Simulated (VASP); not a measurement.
# TiSi2 (Fddd) in VASP: single point with PBEsol

Aim: the single point of TiSi2 with PBEsol.

All numbers are computed with VASP 6.6.1; they aren't measurements. Logs are shortened: lines on timing, memory, paths and dates and some standing lists are left out, and cuts for length are marked.

### 1 The cell of the first run

The structure is orthorhombic, space group Fddd (No. 70). The conventional cell has a = 4.762 Å, b = 8.182 Å, c = 8.496 Å, α = 90.00°, β = 90.00°, γ = 90.00°. Ti (site symmetry 222) has 10 Si at 2.53 to 2.75 Å and 4 Ti at 3.18 Å within 3.3 Å. Si (site symmetry 2) has 9 Si at 2.52 to 3.18 Å and 5 Ti at 2.53 to 2.75 Å within 3.3 Å.

### 2 Single point, PBEsol

INCAR

```
PREC = Accurate
ENCUT = 500
EDIFF = 1E-6
ISMEAR = 0
SIGMA = 0.1
LREAL = False
LASPH = True
NELM = 120
ALGO = Normal
ISIF = 2
LWAVE = False
LCHARG = False
GGA = PS
NBANDS = 29
GGA_COMPAT = False
```

KPOINTS

```
regular mesh
0
Gamma
  4 4 4
```

POSCAR

```
TiSi2
1.0
    0.0000000000      4.0909640084      4.2477529435
    2.3809343158      0.0000000000      4.2477529435
    2.3809343158      4.0909640084      0.0000000000
Ti Si
2 4
Direct
    0.5000000000      0.5000000000      0.5000000000
    0.7500000000      0.7500000000      0.7500000000
    0.8361621031      0.1638378969      0.8361621031
    0.1638378969      0.8361621031      0.1638378969
    0.0861621031      0.4138378969      0.0861621031
    0.4138378969      0.0861621031      0.4138378969
```

Potentials or basis: VASP PAW PBE potentials, release 64 (Ti_sv, Si).

The run is started by

```bash
cat potpaw_PBE.64/Ti_sv/POTCAR potpaw_PBE.64/Si/POTCAR > POTCAR
mpirun -np 1 vasp_std > vasp.out
```

OUTCAR:

```text
PREC = Accurate
   ENCUT = 500
   EDIFF = 1E-6
   ISMEAR = 0
   LREAL = False
   LASPH = True
   NELM = 120
   ISIF = 2
   GGA = PS

 ion  position               nearest neighbor table
   1  0.500  0.500  0.500-   5 2.53   5 2.53   6 2.53   6 2.53   4 2.73   4 2.73   3 2.73   3 2.73
                             4 2.75   3 2.75
   2  0.750  0.750  0.750-   4 2.53   4 2.53   3 2.53   3 2.53   5 2.73   6 2.73   5 2.73   6 2.73
                             6 2.75   5 2.75
   3  0.836  0.164  0.836-   6 2.52   6 2.52   2 2.53   2 2.53   4 2.68   1 2.73   1 2.73   1 2.75
                             4 2.77   4 2.77
   4  0.164  0.836  0.164-   5 2.52   5 2.52   2 2.53   2 2.53   3 2.68   1 2.73   1 2.73   1 2.75
                             3 2.77   3 2.77
   5  0.086  0.414  0.086-   4 2.52   4 2.52   1 2.53   1 2.53   6 2.68   2 2.73   2 2.73   2 2.75
                             6 2.77   6 2.77
   6  0.414  0.086  0.414-   3 2.52   3 2.52   1 2.53   1 2.53   5 2.68   2 2.73   2 2.73   2 2.75
                             5 2.77   5 2.77

  LATTYP: Found a face centered orthorhombic cell.
 ALAT       =     4.7618686316
 B/A-ratio  =     1.7182179203
 C/A-ratio  =     1.7840697727

  Lattice vectors:

 A1 = (   0.0000000000,   4.0909640084,   4.2477529435)
 A2 = (   2.3809343158,   0.0000000000,   4.2477529435)
 A3 = (   2.3809343158,   4.0909640084,   0.0000000000)

Analysis of symmetry for initial positions (statically):
=====================================================================
 Subroutine PRICEL returns:
 Original cell was already a primitive cell.

 Routine SETGRP: Setting up the symmetry group for a
 face centered orthorhombic supercell.

 Subroutine GETGRP returns: Found  8 space group operations
 (whereof  4 operations were pure point group operations)
 out of a pool of  8 trial point group operations.

The static configuration has the point symmetry D_2 .
 The point group associated with its full space group is D_2h.

Analysis of symmetry for dynamics (positions and initial velocities):
=====================================================================
 Subroutine PRICEL returns:
 Original cell was already a primitive cell.

 Routine SETGRP: Setting up the symmetry group for a
 face centered orthorhombic supercell.

 Subroutine GETGRP returns: Found  8 space group operations
 (whereof  4 operations were pure point group operations)
 out of a pool of  8 trial point group operations.

The dynamic configuration has the point symmetry D_2 .
 The point group associated with its full space group is D_2h.

[... 102 lines left out ...]
   NSW    =      0    number of steps for IOM
   IBRION =     -1    ionic relax: 0-MD 1-quasi-New 2-CG
   NFREE  =      0    steps in history (QN), initial steepest desc. (CG)
   ISIF   =      2    stress and relaxation
   ISYM   =      2    0-nonsym 1-usesym 2-fastsym
   POTIM  = 0.5000    time-step for ionic-motion
   TEBEG  =    0.0;   TEEND  =   0.0 temperature during run
   PSTRESS=    0.0 pullay stress
   NELECT =      40.0000    total number of electrons
   NUPDOWN=      -1.0000    fix difference up-down
   EMIN   =  10.00;   EMAX   =-10.00  energy-range for DOS
   EFERMI =   0.00;   METHOD = LEGACY
   ISMEAR =     0;   SIGMA  =   0.10  broadening in eV -4-tet -1-fermi 0-gaus
   EFERMI_NEDOS =   21; number of points for ismear=-14 and -15
   IALGO  =     38    algorithm
   IMIX   =      4    mixing-type and parameters
     AMIX     =   0.40;   BMIX     =  1.00
     AMIX_MAG =   1.60;   BMIX_MAG =  1.00
  volume/ion in A,a.u.               =      13.79        93.07
  Fermi-wavevector in a.u.,A,eV,Ry     =   1.284815  2.427949 22.459824  1.650751
  Thomas-Fermi vector in A             =   2.416987
   LORBIT       =      0    0 simple, 1 ext, 2 COOP (PROOUT), +10 PAW based schemes
   GGA     = PS    functional components
   LHFCALC =     F    Hartree Fock is set to
   AEXX    =    0.0000 exact exchange contribution
   IVDW    =     0    specifies the selected vdW correction
   LEPSILON=     F    determine dielectric tensor
   LRPA    =     F    only Hartree local field effects (RPA)
 non-spin polarized calculation
 Gauss-broadening in eV      SIGMA  =   0.10
  energy-cutoff  :      500.00
  volume of cell :       82.75
 maximum number of plane-waves:      2116
 NGX is ok and might be reduce to    48

 number of electron      40.0000004 magnetization

 Free energy of the ion-electron system (eV)
  ---------------------------------------------------
  ext. energy  EPLUGINS =         0.00000000
  ---------------------------------------------------
  free energy    TOTEN  =       -43.74185198 eV

  energy without entropy =      -43.73335260  energy(sigma->0) =      -43.73760229

 E-fermi :  10.3467     XC(G=0): -11.8844

 val. band max:       10.3254852737   @ k =  -0.2500   0.2500   0.0000
 cond. band min:      10.4136521330   @ k =   0.0000   0.2500   0.2500
 fundamental gap:      0.0881668593
 Fermi energy:        10.3466708668

 k-point     1 :       0.0000    0.0000    0.0000
  band No.  band energies     occupation
      1     -45.6831      2.00000
      2     -45.6517      2.00000
      3     -22.1848      2.00000
      4     -22.1555      2.00000
      5     -22.0932      2.00000
      6     -22.0773      2.00000
[... 565 lines left out ...]
     28      14.2275      0.00000
     29      15.2808      0.00000

------------------------ aborting loop because EDIFF is reached ----------------------------------------

  FORCE on cell =-STRESS in cart. coord.  units (eV):
  Direction    XX          YY          ZZ          XY          YZ          ZX
  --------------------------------------------------------------------------------------
  -------------------------------------------------------------------------------------
  Total        0.0045885      0.4238771     -0.4290367      0.0000000      0.0000000      0.0000000
  in kB        0.0888428      8.2070720     -8.3069708      0.0000000      0.0000000      0.0000000
  external PRESSURE =      -0.0036853 kB  Pullay stress =       0.0000000 kB

 VOLUME and BASIS-vectors are now :
 -----------------------------------------------------------------------------
  energy-cutoff  :      500.00
  volume of cell :       82.75
      direct lattice vectors                 reciprocal lattice vectors
     0.000000000  4.090964008  4.247752944    -0.210001593  0.122220581  0.117709294
     2.380934316  0.000000000  4.247752944     0.210001593 -0.122220581  0.117709294
     2.380934316  4.090964008  0.000000000     0.210001593  0.122220581 -0.117709294

 POSITION                                       TOTAL-FORCE (eV/Angst)
 -----------------------------------------------------------------------------------
      2.38093      4.09096      4.24775        -0.000000     -0.000000     -0.000000
      3.57140      6.13645      6.37163         0.000000     -0.000000      0.000000
      2.38093      6.84142      4.24775        -0.000000     -0.057748     -0.000000
      2.38093      1.34051      4.24775        -0.000000      0.057748     -0.000000
      1.19047      0.70497      2.12388         0.000000     -0.057748      0.000000
      1.19047      3.38599      2.12388         0.000000      0.057748      0.000000
 -----------------------------------------------------------------------------------
    total drift:                               -0.000000     -0.000000     -0.000000

  FREE ENERGIE OF THE ION-ELECTRON SYSTEM (eV)
  ---------------------------------------------------
  free  energy   TOTEN  =       -43.7418519836 eV

  energy  without entropy=      -43.7333526002  energy(sigma->0) =      -43.73760229
```

OSZICAR:

```text
N       E                     dE             d eps       ncg     rms          rms(c)
DAV:   1     0.384677426610E+03    0.38468E+03   -0.18537E+04  1052   0.143E+03
DAV:   2    -0.143135459650E+01   -0.38611E+03   -0.37475E+03  1044   0.422E+02
DAV:   3    -0.440328274510E+02   -0.42601E+02   -0.41969E+02  1726   0.118E+02
DAV:   4    -0.471803740588E+02   -0.31475E+01   -0.31313E+01  1472   0.292E+01
DAV:   5    -0.473759466683E+02   -0.19557E+00   -0.19550E+00  1562   0.608E+00    0.196E+01
DAV:   6    -0.443365075410E+02    0.30394E+01   -0.30935E+01  1459   0.403E+01    0.682E+00
DAV:   7    -0.438288899310E+02    0.50762E+00   -0.54284E+00  1398   0.176E+01    0.536E+00
DAV:   8    -0.437516459680E+02    0.77244E-01   -0.69431E-01  1446   0.649E+00    0.122E+00
DAV:   9    -0.437412736521E+02    0.10372E-01   -0.11613E-01  1439   0.292E+00    0.515E-01
DAV:  10    -0.437420113072E+02   -0.73766E-03   -0.51257E-03  1411   0.525E-01    0.217E-01
DAV:  11    -0.437419337267E+02    0.77581E-04   -0.37083E-03  1633   0.452E-01    0.144E-01
DAV:  12    -0.437418542716E+02    0.79455E-04   -0.80705E-04  1422   0.231E-01    0.155E-02
DAV:  13    -0.437418524323E+02    0.18393E-05   -0.26197E-05  1371   0.463E-02    0.146E-02
DAV:  14    -0.437418519836E+02    0.44868E-06   -0.24473E-06  1230   0.131E-02
   1 F= -.43741852E+02 E0= -.43737602E+02  d E =-.849938E-02
```

It took 32 s on 1 thread of Intel Xeon 8481C, shared host; peak memory 0.24 GiB.

What came out:

```
Free energy            : -43.7419 eV
Pressure               : 0.0 GPa
Largest force          : 0.058 eV/Å
Band gap on the k mesh : zero (bands 20 and 21 overlap by 1.63 eV)
```

Forces on the atoms (eV/Å):
```
Ti   0.000  0.000  0.000
Ti   0.000  0.000  0.000
Si   0.000 -0.058  0.000
Si   0.000  0.058  0.000
Si   0.000 -0.058  0.000
Si   0.000  0.058  0.000
```

Stress tensor (GPa, compression positive):
```
 0.01  0.00  0.00
 0.00  0.82  0.00
 0.00  0.00 -0.83
```

Levels at points of the mesh, in eV from the Fermi level:
```csv
k point,band 18,band 19,band 20,band 21,band 22,band 23
"(0.00, 0.00, 0.00)",-2.11,-1.84,-1.46,-1.01,2.03,3.11
"(0.50, 0.00, 0.00)",-1.15,-0.11,0.07,0.96,1.33,1.67
"(0.50, 0.50, 0.00)",-1.64,-1.08,-1.08,0.69,0.69,3.23
"(0.50, 0.00, 0.50)",-2.45,-0.94,-0.94,1.23,1.23,3.29
"(0.00, 0.50, 0.50)",-1.24,-0.72,-0.72,0.80,0.80,2.27
```

Caveat: the k points lie up to 0.42 Å⁻¹ apart, too coarse for converged energies and pressures of a metal; the PAW data sets were made with another functional, which shifts forces and pressure a little.

The gap in the log of VASP goes by the Fermi energy; the results here count the filled bands.